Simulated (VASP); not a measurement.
# Co3C (an interface model) in VASP: further runs

Runs on Co3C (an interface model). Level: PBEsol+D4. Tasks: single point.

Everything below comes from runs of VASP 6.6.1. Logs are shortened: lines on timing, memory, paths and dates and some standing lists are left out, and cuts for length are marked.

## Step 1: The cell of the first run

The cell holds layers of an interface, 8 atoms: a = 2.457 Å, b = 2.457 Å, c = 26.764 Å, α = 90.00°, β = 90.00°, γ = 120.00°.

## Step 2: Single point, PBEsol+D4, collinear spin, ferromagnetic start

Input file INCAR:

```
PREC = Accurate
ENCUT = 520
EDIFF = 1E-6
ISMEAR = 1
SIGMA = 0.1
LREAL = F
LASPH = T
NELM = 200
ALGO = Normal
ISIF = 2
LWAVE = F
LCHARG = F
ISPIN = 2
MAGMOM = 1.8 1.8 1.8 1.8 1.8 1.8 0 0
LORBIT = 11
LMAXMIX = 4
LDIPOL = T
IDIPOL = 3
DIPOL = 0.5 0.5 0.510
GGA = PS
IVDW = 13
NBANDS = 45
GGA_COMPAT = F
NELMDL = -8
```

Input file KPOINTS:

```
Automatic mesh
0
Gamma
  10 10 1
```

Input file POSCAR:

```
Co3C
1.0
    2.4568680508      0.0000000000      0.0000000000
   -1.2284340254      2.1277101457      0.0000000000
    0.0000000000      0.0000000000     26.7636446248
Co C
6 2
Direct
    0.6666666667      0.3333333333      0.2615488323
    0.3333333333      0.6666666667      0.3335411040
    0.6666666667      0.3333333333      0.4086415578
    0.3333333333      0.6666666667      0.4818151477
    0.6666666667      0.3333333333      0.5559870059
    0.3333333333      0.6666666667      0.6277116731
    1.0000000000      0.0000000000      0.7057802398
    0.3333333333      0.6666666667      0.7064724522
```

Potentials or basis: VASP PAW PBE potentials, release 64 (Co, C).

Run with:

```
$ cat potpaw_PBE.64/Co/POTCAR potpaw_PBE.64/C/POTCAR > POTCAR
$ mpirun -np 1 vasp_std > vasp.out
```

OUTCAR:

```text
PREC = Accurate
   ENCUT = 520
   EDIFF = 1E-6
   ISMEAR = 1
   LREAL = F
   LASPH = T
   NELM = 200
   ISIF = 2
   ISPIN = 2
   LORBIT = 11
   GGA = PS
   IVDW = 13
   NELMDL = -8

 ion  position               nearest neighbor table
   1  0.667  0.333  0.262-   2 2.39   2 2.39   2 2.39
   2  0.333  0.667  0.334-   1 2.39   1 2.39   1 2.39   3 2.46   3 2.46   3 2.46
   3  0.667  0.333  0.409-   4 2.42   4 2.42   4 2.42   2 2.46   2 2.46   2 2.46
   4  0.333  0.667  0.482-   3 2.42   3 2.42   3 2.42   5 2.44   5 2.44   5 2.44
   5  0.667  0.333  0.556-   6 2.39   6 2.39   6 2.39   4 2.44   4 2.44   4 2.44
   6  0.333  0.667  0.628-   8 2.11   5 2.39   5 2.39   5 2.39   7 2.53   7 2.53   7 2.53
   7  0.000  0.000  0.706-   8 1.42   8 1.42   8 1.42   6 2.53   6 2.53   6 2.53
   8  0.333  0.667  0.706-   7 1.42   7 1.42   7 1.42   6 2.11

  LATTYP: Found a hexagonal cell.
 ALAT       =     2.4568680508
 C/A-ratio  =    10.8933992674

  Lattice vectors:

 A1 = (   2.4568680508,   0.0000000000,   0.0000000000)
 A2 = (  -1.2284340254,   2.1277101457,   0.0000000000)
 A3 = (   0.0000000000,   0.0000000000,  26.7636446248)

Analysis of symmetry for initial positions (statically):
=====================================================================
 Subroutine PRICEL returns:
 Original cell was already a primitive cell.

 Routine SETGRP: Setting up the symmetry group for a
 hexagonal supercell.

 Subroutine GETGRP returns: Found  6 space group operations
 (whereof  6 operations were pure point group operations)
 out of a pool of 24 trial point group operations.

The static configuration has the point symmetry C_3v.

Analysis of symmetry for dynamics (positions and initial velocities):
=====================================================================
 Subroutine PRICEL returns:
 Original cell was already a primitive cell.

 Routine SETGRP: Setting up the symmetry group for a
 hexagonal supercell.

 Subroutine GETGRP returns: Found  6 space group operations
 (whereof  6 operations were pure point group operations)
 out of a pool of 24 trial point group operations.

The dynamic configuration has the point symmetry C_3v.

Analysis of structural, dynamic, and magnetic symmetry:
=====================================================================
 Subroutine PRICEL returns:
 Original cell was already a primitive cell.

 Routine SETGRP: Setting up the symmetry group for a
 hexagonal supercell.

 Subroutine GETGRP returns: Found  6 space group operations
 (whereof  6 operations were pure point group operations)
 out of a pool of 24 trial point group operations.

The overall configuration has the point symmetry C_3v.

 Subroutine INISYM returns: Found  6 space group operations
 (whereof  6 operations are pure point group operations),
 and found     1 'primitive' translations

----------------------------------------------------------------------------------------

                                     Primitive cell

  volume of cell :     139.9070

  direct lattice vectors                    reciprocal lattice vectors
     2.456868051  0.000000000  0.000000000     0.407022265  0.234994415  0.000000000
    -1.228434025  2.127710146  0.000000000     0.000000000  0.469988829  0.000000000
     0.000000000  0.000000000 26.763644625     0.000000000  0.000000000  0.037364119

  length of vectors
     2.456868051  2.456868051 26.763644625     0.469988829  0.469988829  0.037364119

  position of ions in fractional coordinates (direct lattice)
     0.666666667  0.333333333  0.261548832
     0.333333333  0.666666667  0.333541104
     0.666666667  0.333333333  0.408641558
     0.333333333  0.666666667  0.481815148
     0.666666667  0.333333333  0.555987006
     0.333333333  0.666666667  0.627711673
     0.000000000  0.000000000  0.705780240
     0.333333333  0.666666667  0.706472452

  ion indices of the primitive-cell ions
   primitive index   ion index
                 1           1
                 2           2
                 3           3
                 4           4
                 5           5
[... 55 lines left out ...]
   PREC   = accura    normal or accurate (medium, high low for compatibility)
   ISTART =      0    job   : 0-new  1-cont  2-samecut
   ICHARG =      2    charge: 1-file 2-atom 10-const
   ISPIN  =      2    spin polarized calculation?
   LNONCOLLINEAR =      F non collinear calculations
   LSORBIT =      F    spin-orbit coupling
   LASPH  =      T    aspherical Exc in radial PAW
   ENCUT  =  520.0 eV  38.22 Ry    6.18 a.u.   4.57  4.57 49.76*2*pi/ulx,y,z
   NELM   =    200;   NELMIN=  2; NELMDL= -8     # of ELM steps
   EDIFF  = 0.1E-05   stopping-criterion for ELM
   LREAL  =      F    real-space projection
   EDIFFG = 0.1E-04   stopping-criterion for IOM
   NSW    =      0    number of steps for IOM
   IBRION =     -1    ionic relax: 0-MD 1-quasi-New 2-CG
   NFREE  =      0    steps in history (QN), initial steepest desc. (CG)
   ISIF   =      2    stress and relaxation
   ISYM   =      2    0-nonsym 1-usesym 2-fastsym
   POTIM  = 0.5000    time-step for ionic-motion
   TEBEG  =    0.0;   TEEND  =   0.0 temperature during run
   PSTRESS=    0.0 pullay stress
   NELECT =      62.0000    total number of electrons
   NUPDOWN=      -1.0000    fix difference up-down
   EMIN   =  10.00;   EMAX   =-10.00  energy-range for DOS
   EFERMI =   0.00;   METHOD = LEGACY
   ISMEAR =     1;   SIGMA  =   0.10  broadening in eV -4-tet -1-fermi 0-gaus
   EFERMI_NEDOS =   21; number of points for ismear=-14 and -15
   IALGO  =     38    algorithm
   IMIX   =      4    mixing-type and parameters
     AMIX     =   0.40;   BMIX     =  1.00
     AMIX_MAG =   1.60;   BMIX_MAG =  1.00
  volume/ion in A,a.u.               =      17.49       118.02
  Fermi-wavevector in a.u.,A,eV,Ry     =   1.248127  2.358619 21.195451  1.557822
  Thomas-Fermi vector in A             =   2.382228
   LORBIT       =     11    0 simple, 1 ext, 2 COOP (PROOUT), +10 PAW based schemes
   GGA     = PS    functional components
   LHFCALC =     F    Hartree Fock is set to
   AEXX    =    0.0000 exact exchange contribution
   IVDW    =    13    specifies the selected vdW correction
   LEPSILON=     F    determine dielectric tensor
   LRPA    =     F    only Hartree local field effects (RPA)
 spin polarized calculation
 Methfessel and Paxton  Order N= 1 SIGMA  =   0.10
  energy-cutoff  :      520.00
  volume of cell :      139.91
 maximum number of plane-waves:      3810
   NGX =  9   NGY =  9   NGZ = 99

 number of electron      61.9999975 magnetization      10.0314872

 dipolmoment           0.000000      0.000000      0.026470 electrons x Angstroem

 number of electron      61.9999972 magnetization       9.6863149

 dipolmoment           0.000000      0.000000     -0.046536 electrons x Angstroem

 Free energy of the ion-electron system (eV)
  ---------------------------------------------------
  ext. energy  EPLUGINS =         0.00000000
  ---------------------------------------------------
  free energy    TOTEN  =       -64.26548503 eV

  energy without entropy =      -64.26684491  energy(sigma->0) =      -64.26593832

 E-fermi :   3.6868     XC(G=0):  -7.8453

 val. band max:        3.6771371468   @ k =   0.4000   0.1000   0.0000
 cond. band min:       3.6929878930   @ k =   0.3000   0.2000   0.0000
 fundamental gap:      0.0158507463
 Fermi energy:         3.6867823030

 spin component 1

 k-point     1 :       0.0000    0.0000    0.0000
  band No.  band energies     occupation
      1     -17.1463      1.00000
      2      -6.3717      1.00000
      3      -5.2936      1.00000
      4      -4.5249      1.00000
      5      -3.4210      1.00000
      6      -2.3216      1.00000
[... 633 lines left out ...]
     42      10.2374      0.00000
     43      10.8167      0.00000
 Fermi energy:         3.6867823030

 spin component 2

 k-point     1 :       0.0000    0.0000    0.0000
  band No.  band energies     occupation
      1     -17.1492      1.00000
      2      -6.3592      1.00000
      3      -5.2096      1.00000
      4      -4.4310      1.00000
      5      -3.2873      1.00000
      6      -1.9927      1.00000
[... 633 lines left out ...]
     42      10.9844      0.00000
     43      11.5402      0.00000
 [bands above 43 left out]

------------------------ aborting loop because EDIFF is reached ----------------------------------------

 vacuum level on the upper side and lower side of the slab       (xc-potential included)        -0.789         0.778

  DFT-D4 for vdW energy calculation

  Edisp (eV):   -1.50900

  FORCE on cell =-STRESS in cart. coord.  units (eV):
  Direction    XX          YY          ZZ          XY          YZ          ZX
  --------------------------------------------------------------------------------------
  -------------------------------------------------------------------------------------
  Total       0.54777     0.54777    -0.55376     0.00000     0.00000     0.00000
  in kB       6.27294     6.27294    -6.34155     0.00000     0.00000     0.00000
  external pressure =        2.07 kB  Pullay stress =        0.00 kB

 VOLUME and BASIS-vectors are now :
 -----------------------------------------------------------------------------
  energy-cutoff  :      520.00
  volume of cell :      139.91
      direct lattice vectors                 reciprocal lattice vectors
     2.456868051  0.000000000  0.000000000     0.407022265  0.234994415  0.000000000
    -1.228434025  2.127710146  0.000000000     0.000000000  0.469988829  0.000000000
     0.000000000  0.000000000 26.763644625     0.000000000  0.000000000  0.037364119

 POSITION                                       TOTAL-FORCE (eV/Angst)
 -----------------------------------------------------------------------------------
      1.22843      0.70924      7.00000         0.000000     -0.000000      0.059426
     -0.00000      1.41847      8.92678         0.000000     -0.000000     -0.006379
      1.22843      0.70924     10.93674         0.000000     -0.000000     -0.013781
     -0.00000      1.41847     12.89513         0.000000     -0.000000      0.026026
      1.22843      0.70924     14.88024         0.000000     -0.000000     -0.021522
     -0.00000      1.41847     16.79985        -0.000000      0.000000     -0.038557
      0.00000      0.00000     18.88925        -0.000000      0.000000      0.047577
     -0.00000      1.41847     18.90778         0.000000     -0.000000     -0.052789
 -----------------------------------------------------------------------------------
    total drift:                                0.000000      0.000000     -0.000000

  FREE ENERGIE OF THE ION-ELECTRON SYSTEM (eV)
  ---------------------------------------------------
  free  energy   TOTEN  =       -65.7744897328 eV

  energy  without entropy=      -65.7758496111  energy(sigma->0) =      -65.77494303

 vacuum level on the upper side and lower side of the slab         7.183         8.783

 total charge

# of ion       s       p       d       tot
------------------------------------------
    1        0.501   0.444   7.262   8.207
    2        0.512   0.572   7.293   8.377
    3        0.509   0.565   7.291   8.365
    4        0.511   0.574   7.293   8.377
    5        0.515   0.589   7.289   8.394
    6        0.481   0.540   7.365   8.387
    7        0.859   1.788   0.000   2.647
    8        0.855   1.833   0.000   2.688
--------------------------------------------------
tot          4.744   6.905  43.793  55.442

 magnetization (x)

# of ion       s       p       d       tot
------------------------------------------
    1       -0.010  -0.032   1.766   1.725
    2       -0.013  -0.046   1.720   1.661
    3       -0.014  -0.048   1.675   1.613
    4       -0.014  -0.051   1.674   1.609
    5       -0.012  -0.049   1.658   1.597
    6       -0.014  -0.042   1.564   1.508
    7        0.004   0.032   0.000   0.035
    8       -0.002  -0.034   0.000  -0.036
--------------------------------------------------
tot         -0.075  -0.271  10.058   9.712
```

It took 25 min on 1 thread of Intel Xeon 8259CL, shared host; peak memory 0.37 GiB.

Results:

```yaml
Free_energy: -65.7745 eV
Largest_force: 0.059 eV/Å
Net_moment: 9.69 μB per cell
Site_moments: Co +1.73, +1.66, +1.61, +1.60, +1.51 (each value once); C +0.04, -0.04 μB
Valence_electrons_inside_the_program's_atomic_spheres: Co 8.21, 8.38, 8.37, 8.39 (each value once); C 2.65, 2.69
Dispersion_energy_per_atom: -0.189 eV
```

Forces on the atoms (eV/Å):
```
Co   0.000  0.000  0.059
Co   0.000  0.000 -0.006
Co   0.000  0.000 -0.014
Co   0.000  0.000  0.026
Co   0.000  0.000 -0.022
Co   0.000  0.000 -0.039
C    0.000  0.000  0.048
C    0.000  0.000 -0.053
```

Caveat: the PAW data sets were made with another functional, which shifts forces and pressure a little.

## Step 3: Single point, PBEsol+D4, collinear spin, ferromagnetic start

Input file INCAR:

```
SYSTEM = Co3C
PREC = Accurate
ENCUT = 520
EDIFF = 1E-6
ISMEAR = 1
SIGMA = 0.1
LREAL = .FALSE.
LASPH = .TRUE.
NELM = 200
ALGO = Normal
ISIF = 2
LWAVE = .FALSE.
LCHARG = .FALSE.
ISPIN = 2
MAGMOM = 1.94 1.89 1.84 1.83 1.82 1.7 0 0
LORBIT = 11
LMAXMIX = 4
LDIPOL = .TRUE.
IDIPOL = 3
DIPOL = 0.5 0.5 0.509
GGA = PS
IVDW = 13
NBANDS = 45
GGA_COMPAT = .FALSE.
NELMDL = -8
```

Input file KPOINTS:

```
regular mesh
0
G
  15 15 1
  0 0 0
```

Input file POSCAR:

```
Co3C
1.0
    2.4568680508      0.0000000000      0.0000000000
   -1.2284340254      2.1277101457      0.0000000000
    0.0000000000      0.0000000000     26.7636446248
Co C
6 2
Direct
    0.6666666667      0.3333333333      0.2615488323
    0.3333333333      0.6666666667      0.3333554145
    0.6666666667      0.3333333333      0.4080494316
    0.3333333333      0.6666666667      0.4811353693
    0.6666666667      0.3333333333      0.5547912525
    0.3333333333      0.6666666667      0.6264628848
    1.0000000000      0.0000000000      0.7043604395
    0.3333333333      0.6666666667      0.7048791512
```

Potentials or basis: VASP PAW PBE potentials, release 64 (Co, C).

Run with:

```
$ cat potpaw_PBE.64/Co/POTCAR potpaw_PBE.64/C/POTCAR > POTCAR
$ mpirun -np 1 vasp_std > vasp.out
```

It took 39 min on 1 thread of Intel Xeon 8259CL, shared host; peak memory 0.45 GiB.

It converged, with:

```
Free energy                                           : -65.7890 eV
Largest force                                         : 0.033 eV/Å
Net moment                                            : 9.45 μB per cell
Site moments                                          : Co +1.70, +1.62, +1.57, +1.54, +1.49 (each value once); C +0.04, -0.04 μB
Valence electrons inside the program's atomic spheres : Co 8.21, 8.38, 8.37, 8.39, 8.40 (each value once); C 2.65, 2.69
Dispersion energy per atom                            : -0.189 eV
```

Forces in eV/Å, atoms in the order of the input:
```
Co   0.000  0.000  0.033
Co   0.000  0.000 -0.006
Co   0.000  0.000  0.001
Co   0.000  0.000 -0.001
Co   0.000  0.000  0.005
Co   0.000  0.000 -0.031
C    0.000  0.000 -0.015
C    0.000  0.000  0.013
```

Levels at points of the mesh, in eV from the Fermi level:
Spin up:
| k point | band 34 | band 35 | band 36 | band 37 | band 38 | band 39 |
| --- | --- | --- | --- | --- | --- | --- |
| (0.00, 0.00, 0.00) | -0.95 | -0.95 | -0.82 | -0.82 | -0.74 | -0.74 |
Spin down:
| k point | band 24 | band 25 | band 26 | band 27 | band 28 | band 29 |
| --- | --- | --- | --- | --- | --- | --- |
| (0.00, 0.00, 0.00) | -0.85 | -0.85 | -0.73 | -0.73 | -0.15 | -0.15 |

Caveat: the PAW data sets were made with another functional, which shifts forces and pressure a little.
